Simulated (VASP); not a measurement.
# InP (F-43m) in VASP: further runs

InP is run at these levels: LDA; tasks: single point.

Everything below comes from runs of VASP 6.6.1. Logs are shortened: lines on timing, memory, paths and dates and some standing lists are left out, and cuts for length are marked.

### Step 1. The cell of the first run

It takes space group F-43m (No. 216, cubic). The conventional cell has a = 5.827 Å, b = 5.827 Å, c = 5.827 Å, α = 90.00°, β = 90.00°, γ = 90.00°. In (site symmetry -43m) has 4 P at 2.52 Å within 3.3 Å. Within 3.3 Å of P (site symmetry -43m) lie 4 In at 2.52 Å.

### Step 2. Single point, LDA

Input file INCAR:

```
PREC = Accurate
ENCUT = 500
EDIFF = 1E-6
ISMEAR = 0
SIGMA = 0.01
LREAL = F
LASPH = T
NELM = 120
ALGO = Normal
ISIF = 2
LWAVE = F
LCHARG = F
GGA = CA
NBANDS = 16
GGA_COMPAT = F
```

Input file KPOINTS:

```
Automatic mesh
0
Gamma
  10 10 10
```

Input file POSCAR:

```
InP
1.0
    0.0000000000      2.9136050296      2.9136050296
    2.9136050296      0.0000000000      2.9136050296
    2.9136050296      2.9136050296      0.0000000000
In P
1 1
Direct
    0.0000000000      0.0000000000      0.0000000000
    0.2500000000      0.2500000000      0.2500000000
```

Potentials or basis: VASP PAW LDA potentials, release 64 (In_d, P).

The run is started by

```sh
$ cat potpaw_LDA.64/In_d/POTCAR potpaw_LDA.64/P/POTCAR > POTCAR
$ mpirun -np 1 vasp_std > vasp.out
```

OUTCAR:

```text
PREC = Accurate
   ENCUT = 500
   EDIFF = 1E-6
   ISMEAR = 0
   LREAL = F
   LASPH = T
   NELM = 120
   ISIF = 2
   GGA = CA

 ion  position               nearest neighbor table
   1  0.000  0.000  0.000-   2 2.52   2 2.52   2 2.52   2 2.52
   2  0.250  0.250  0.250-   1 2.52   1 2.52   1 2.52   1 2.52

  LATTYP: Found a face centered cubic cell.
 ALAT       =     5.8272100592

  Lattice vectors:

 A1 = (   0.0000000000,   2.9136050296,   2.9136050296)
 A2 = (   2.9136050296,   0.0000000000,   2.9136050296)
 A3 = (   2.9136050296,   2.9136050296,   0.0000000000)

Analysis of symmetry for initial positions (statically):
=====================================================================
 Subroutine PRICEL returns:
 Original cell was already a primitive cell.

 Routine SETGRP: Setting up the symmetry group for a
 face centered cubic supercell.

 Subroutine GETGRP returns: Found 24 space group operations
 (whereof 24 operations were pure point group operations)
 out of a pool of 48 trial point group operations.

The static configuration has the point symmetry T_d .

Analysis of symmetry for dynamics (positions and initial velocities):
=====================================================================
 Subroutine PRICEL returns:
 Original cell was already a primitive cell.

 Routine SETGRP: Setting up the symmetry group for a
 face centered cubic supercell.

 Subroutine GETGRP returns: Found 24 space group operations
 (whereof 24 operations were pure point group operations)
 out of a pool of 48 trial point group operations.

The dynamic configuration has the point symmetry T_d .

 Subroutine INISYM returns: Found 24 space group operations
 (whereof 24 operations are pure point group operations),
 and found     1 'primitive' translations

----------------------------------------------------------------------------------------

                                     Primitive cell

  volume of cell :      49.4677

  direct lattice vectors                    reciprocal lattice vectors
     0.000000000  2.913605030  2.913605030    -0.171608710  0.171608710  0.171608710
     2.913605030  0.000000000  2.913605030     0.171608710 -0.171608710  0.171608710
     2.913605030  2.913605030  0.000000000     0.171608710  0.171608710 -0.171608710

  length of vectors
     4.120459748  4.120459748  4.120459748     0.297235004  0.297235004  0.297235004

  position of ions in fractional coordinates (direct lattice)
     0.000000000  0.000000000  0.000000000
     0.250000000  0.250000000  0.250000000

  ion indices of the primitive-cell ions
   primitive index   ion index
                 1           1
                 2           2

----------------------------------------------------------------------------------------

 KPOINTS: Automatic mesh

Automatic generation of k-mesh.
 Grid dimensions read from file:
 generate k-points for:   10   10   10

 Generating k-lattice:

  Cartesian coordinates                     Fractional coordinates (reciprocal lattice)
    -0.017160871  0.017160871  0.017160871     0.100000000  0.000000000  0.000000000
     0.017160871 -0.017160871  0.017160871     0.000000000  0.100000000  0.000000000
     0.017160871  0.017160871 -0.017160871     0.000000000  0.000000000  0.100000000

  Length of vectors
     0.029723500  0.029723500  0.029723500

  Shift w.r.t. Gamma in fractional coordinates (k-lattice)
     0.000000000  0.000000000  0.000000000

 Subroutine IBZKPT returns following result:
 ===========================================

 Found     47 irreducible k-points:

 Following reciprocal coordinates:
            Coordinates               Weight
  0.000000  0.000000  0.000000      1.000000
  0.100000  0.000000  0.000000      8.000000
  0.200000  0.000000  0.000000      8.000000
  0.300000  0.000000  0.000000      8.000000
  0.400000  0.000000  0.000000      8.000000
  0.500000  0.000000  0.000000      4.000000
[... 16 lines left out ...]
  0.300000  0.300000  0.000000      6.000000
  0.400000  0.300000  0.000000     24.000000
 [... further k-points ...]
   k-points           NKPTS =     47   k-points in BZ     NKDIM =     47   number of bands    NBANDS=     16
   number of dos      NEDOS =    301   number of ions     NIONS =      2
   total plane-waves  NPLWV =  27000
   dimension x,y,z NGX =    30 NGY =   30 NGZ =   30
   dimension x,y,z NGXF=    60 NGYF=   60 NGZF=   60
   ions per type =               1   1
   NGX,Y,Z   is equivalent  to a cutoff of  12.10, 12.10, 12.10 a.u.
   NGXF,Y,Z  is equivalent  to a cutoff of  24.21, 24.21, 24.21 a.u.
 SYSTEM =  unknown system
   PREC   = accura    normal or accurate (medium, high low for compatibility)
   ISTART =      0    job   : 0-new  1-cont  2-samecut
   ICHARG =      2    charge: 1-file 2-atom 10-const
   ISPIN  =      1    spin polarized calculation?
   LNONCOLLINEAR =      F non collinear calculations
   LSORBIT =      F    spin-orbit coupling
   LASPH  =      T    aspherical Exc in radial PAW
   ENCUT  =  500.0 eV  36.75 Ry    6.06 a.u.   7.51  7.51  7.51*2*pi/ulx,y,z
   NELM   =    120;   NELMIN=  2; NELMDL= -5     # of ELM steps
   EDIFF  = 0.1E-05   stopping-criterion for ELM
   LREAL  =      F    real-space projection
   EDIFFG = 0.1E-04   stopping-criterion for IOM
   NSW    =      0    number of steps for IOM
   IBRION =     -1    ionic relax: 0-MD 1-quasi-New 2-CG
   NFREE  =      0    steps in history (QN), initial steepest desc. (CG)
   ISIF   =      2    stress and relaxation
   ISYM   =      2    0-nonsym 1-usesym 2-fastsym
   POTIM  = 0.5000    time-step for ionic-motion
   TEBEG  =    0.0;   TEEND  =   0.0 temperature during run
   PSTRESS=    0.0 pullay stress
   NELECT =      18.0000    total number of electrons
   NUPDOWN=      -1.0000    fix difference up-down
   EMIN   =  10.00;   EMAX   =-10.00  energy-range for DOS
   EFERMI =   0.00;   METHOD = LEGACY
   ISMEAR =     0;   SIGMA  =   0.01  broadening in eV -4-tet -1-fermi 0-gaus
   EFERMI_NEDOS =   21; number of points for ismear=-14 and -15
   IALGO  =     38    algorithm
   IMIX   =      4    mixing-type and parameters
     AMIX     =   0.40;   BMIX     =  1.00
     AMIX_MAG =   1.60;   BMIX_MAG =  1.00
  volume/ion in A,a.u.               =      24.73       166.91
  Fermi-wavevector in a.u.,A,eV,Ry     =   1.168759  2.208634 18.585527  1.365998
  Thomas-Fermi vector in A             =   2.305241
   LORBIT       =      0    0 simple, 1 ext, 2 COOP (PROOUT), +10 PAW based schemes
   GGA     = CA    functional components
   LHFCALC =     F    Hartree Fock is set to
   AEXX    =    0.0000 exact exchange contribution
   IVDW    =     0    specifies the selected vdW correction
   LEPSILON=     F    determine dielectric tensor
   LRPA    =     F    only Hartree local field effects (RPA)
 non-spin polarized calculation
 Gauss-broadening in eV      SIGMA  =   0.01
  energy-cutoff  :      500.00
  volume of cell :       49.47
 maximum number of plane-waves:      1279
   NGX = 15   NGY = 15   NGZ = 15

 number of electron      18.0000011 magnetization

 Free energy of the ion-electron system (eV)
  ---------------------------------------------------
  ext. energy  EPLUGINS =         0.00000000
  ---------------------------------------------------
  free energy    TOTEN  =        -9.67415752 eV

  energy without entropy =       -9.67415752  energy(sigma->0) =       -9.67415752

 E-fermi :   5.3029     XC(G=0):  -9.6859

 val. band max:        5.2015481488   @ k =   0.0000   0.0000   0.0000
 cond. band min:       5.8065792952   @ k =   0.0000   0.0000   0.0000
 fundamental gap:      0.6050311464
 Fermi energy:         5.3029283658

 k-point     1 :       0.0000    0.0000    0.0000
  band No.  band energies     occupation
      1      -9.0220      2.00000
      2      -9.0220      2.00000
      3      -9.0220      2.00000
      4      -8.8581      2.00000
      5      -8.8581      2.00000
      6      -6.4645      2.00000
[... 8 lines left out ...]
     15      14.6807      0.00000
     16      14.6807      0.00000

 k-point     2 :       0.1000    0.0000    0.0000
  band No.  band energies     occupation
      1      -9.0355      2.00000
      2      -9.0167      2.00000
      3      -9.0167      2.00000
      4      -8.8581      2.00000
      5      -8.8581      2.00000
      6      -6.3454      2.00000
[... 8 lines left out ...]
     15      14.1438      0.00000
     16      14.1528      0.00000

 k-point     3 :       0.2000    0.0000    0.0000
  band No.  band energies     occupation
      1      -9.0692      2.00000
      2      -9.0040      2.00000
      3      -9.0040      2.00000
      4      -8.8571      2.00000
      5      -8.8571      2.00000
      6      -6.0028      2.00000
[... 8 lines left out ...]
     15      13.7022      0.00000
     16      14.3815      0.00000

 k-point     4 :       0.3000    0.0000    0.0000
  band No.  band energies     occupation
      1      -9.1084      2.00000
      2      -8.9908      2.00000
      3      -8.9908      2.00000
      4      -8.8529      2.00000
      5      -8.8529      2.00000
      6      -5.4873      2.00000
[... 8 lines left out ...]
     15      13.9948      0.00000
     16      13.9948      0.00000

 k-point     5 :       0.4000    0.0000    0.0000
  band No.  band energies     occupation
      1      -9.1384      2.00000
      2      -8.9827      2.00000
      3      -8.9827      2.00000
      4      -8.8467      2.00000
      5      -8.8467      2.00000
      6      -4.9309      2.00000
[... 8 lines left out ...]
     15      14.9773      0.00000
     16      14.9773      0.00000

 k-point     6 :       0.5000    0.0000    0.0000
  band No.  band energies     occupation
      1      -9.1496      2.00000
      2      -8.9803      2.00000
      3      -8.9803      2.00000
      4      -8.8437      2.00000
      5      -8.8437      2.00000
      6      -4.6529      2.00000
[... 8 lines left out ...]
     15      15.8453      0.00000
     16      15.8453      0.00000

 k-point     7 :       0.1000    0.1000    0.0000
  band No.  band energies     occupation
      1      -9.0454      2.00000
      2      -9.0118      2.00000
      3      -9.0118      2.00000
      4      -8.8624      2.00000
      5      -8.8545      2.00000
      6      -6.3061      2.00000
[... 8 lines left out ...]
     15      14.4095      0.00000
     16      14.7709      0.00000

 k-point     8 :       0.2000    0.1000    0.0000
  band No.  band energies     occupation
      1      -9.0732      2.00000
      2      -9.0011      2.00000
      3      -8.9987      2.00000
      4      -8.8659      2.00000
      5      -8.8509      2.00000
      6      -6.0385      2.00000
[... 8 lines left out ...]
     15      14.5323      0.00000
     16      15.1836      0.00000

 k-point     9 :       0.3000    0.1000    0.0000
  band No.  band energies     occupation
      1      -9.1070      2.00000
      2      -8.9899      2.00000
      3      -8.9846      2.00000
      4      -8.8656      2.00000
      5      -8.8465      2.00000
      6      -5.5782      2.00000
[... 8 lines left out ...]
     15      14.6200      0.00000
     16      14.8683      0.00000
[... 172 lines left out ...]
 k-point    19 :       0.5000    0.2000    0.0000
  band No.  band energies     occupation
      1      -9.1625      2.00000
      2      -8.9664      2.00000
      3      -8.9535      2.00000
      4      -8.8701      2.00000
      5      -8.8384      2.00000
      6      -4.4799      2.00000
[... 8 lines left out ...]
     15      15.9302      0.00000
     16      16.4928      0.00000

 k-point    20 :      -0.4000    0.2000    0.0000
  band No.  band energies     occupation
      1      -9.1592      2.00000
      2      -8.9698      2.00000
      3      -8.9563      2.00000
      4      -8.8596      2.00000
      5      -8.8473      2.00000
      6      -4.3985      2.00000
[... 8 lines left out ...]
     15      14.6505      0.00000
     16      16.2565      0.00000

 k-point    21 :      -0.3000    0.2000    0.0000
  band No.  band energies     occupation
      1      -9.1433      2.00000
      2      -8.9741      2.00000
      3      -8.9661      2.00000
      4      -8.8580      2.00000
      5      -8.8522      2.00000
      6      -4.7863      2.00000
[... 8 lines left out ...]
     15      15.3822      0.00000
     16      16.5875      0.00000

 k-point    22 :      -0.2000    0.2000    0.0000
  band No.  band energies     occupation
      1      -9.1188      2.00000
      2      -8.9819      2.00000
      3      -8.9807      2.00000
      4      -8.8636      2.00000
      5      -8.8494      2.00000
      6      -5.3136      2.00000
[... 8 lines left out ...]
     15      15.4103      0.00000
     16      16.4443      0.00000

 k-point    23 :       0.3000    0.3000    0.0000
  band No.  band energies     occupation
      1      -9.1599      2.00000
      2      -8.9496      2.00000
      3      -8.9496      2.00000
      4      -8.8933      2.00000
      5      -8.8333      2.00000
      6      -5.1642      2.00000
[... 8 lines left out ...]
     15      15.4160      0.00000
     16      18.0375      0.00000

 k-point    24 :       0.4000    0.3000    0.0000
  band No.  band energies     occupation
      1      -9.1804      2.00000
      2      -8.9399      2.00000
      3      -8.9361      2.00000
      4      -8.8972      2.00000
      5      -8.8293      2.00000
      6      -4.7228      2.00000
[... 8 lines left out ...]
     15      15.8368      0.00000
     16      17.9050      0.00000

 [... further k-points ...]
[... 5 lines left out ...]
  --------------------------------------------------------------------------------------
  -------------------------------------------------------------------------------------
  Total        0.0018343      0.0018343      0.0018343      0.0000000     -0.0000000      0.0000000
  in kB        0.0594098      0.0594098      0.0594098      0.0000000     -0.0000000      0.0000000
  external PRESSURE =       0.0594098 kB  Pullay stress =       0.0000000 kB

 VOLUME and BASIS-vectors are now :
 -----------------------------------------------------------------------------
  energy-cutoff  :      500.00
  volume of cell :       49.47
      direct lattice vectors                 reciprocal lattice vectors
     0.000000000  2.913605030  2.913605030    -0.171608710  0.171608710  0.171608710
     2.913605030  0.000000000  2.913605030     0.171608710 -0.171608710  0.171608710
     2.913605030  2.913605030  0.000000000     0.171608710  0.171608710 -0.171608710

 POSITION                                       TOTAL-FORCE (eV/Angst)
 -----------------------------------------------------------------------------------
      0.00000      0.00000      0.00000         0.000000      0.000000      0.000000
      1.45680      1.45680      1.45680        -0.000000     -0.000000     -0.000000
 -----------------------------------------------------------------------------------
    total drift:                               -0.000000     -0.000000     -0.000000

  FREE ENERGIE OF THE ION-ELECTRON SYSTEM (eV)
  ---------------------------------------------------
  free  energy   TOTEN  =        -9.6741575235 eV

  energy  without entropy=       -9.6741575235  energy(sigma->0) =       -9.67415752
```

Run time: 47 s. Hardware: 1 thread of Intel Xeon 8481C, shared host; peak memory 0.17 GiB.

Results:

```
Free energy            : -9.6742 eV
Pressure               : 0.0 GPa
Band gap on the k mesh : 0.61 eV
```

Caveat: semilocal functionals underestimate gaps, and a narrow one can read as zero; spin-orbit coupling is left out, which moves the levels of the heavy elements.

### Step 3. Single point, LDA

Input file INCAR:

```
  ALGO = Normal
  EDIFF = 1E-6
  ENCUT = 500
  GGA = CA
  GGA_COMPAT = False
  ISIF = 2
  ISMEAR = 0
  LASPH = True
  LCHARG = False
  LREAL = False
  LWAVE = False
  NBANDS = 16
  NELM = 120
  PREC = Accurate
  SIGMA = 0.02
```

Input file KPOINTS:

```
k-points
0
Gamma
  10 10 10
```

POSCAR is that of step 2.

Potentials or basis: VASP PAW LDA potentials, release 64 (In_d, P).

The run is started by

```sh
$ cat potpaw_LDA.64/In_d/POTCAR potpaw_LDA.64/P/POTCAR > POTCAR
$ mpirun -np 1 vasp_std > vasp.out
```

Run time: 33 s. Hardware: 1 thread of Intel Xeon 8481C, shared host; peak memory 0.17 GiB.

Results (log left out):

```yaml
Free_energy: -9.6742 eV
Pressure: 0.0 GPa
Band_gap_on_the_k_mesh: 0.61 eV
```

Levels at points of the mesh, in eV from the valence-band top:
| k point | band 6 | band 7 | band 8 | band 9 | band 10 | band 11 | band 12 | band 13 |
| --- | --- | --- | --- | --- | --- | --- | --- | --- |
| (0.00, 0.00, 0.00) | -11.67 | 0.00 | 0.00 | 0.00 | 0.61 | 3.96 | 3.96 | 3.96 |
| (0.50, 0.00, 0.00) | -9.85 | -5.92 | -1.02 | -1.02 | 1.37 | 4.71 | 4.71 | 6.93 |
| (0.50, 0.50, 0.00) | -9.16 | -5.94 | -2.42 | -2.42 | 1.57 | 2.12 | 9.10 | 9.55 |

Caveat: semilocal functionals underestimate gaps, and a narrow one can read as zero; spin-orbit coupling is left out, which moves the levels of the heavy elements.
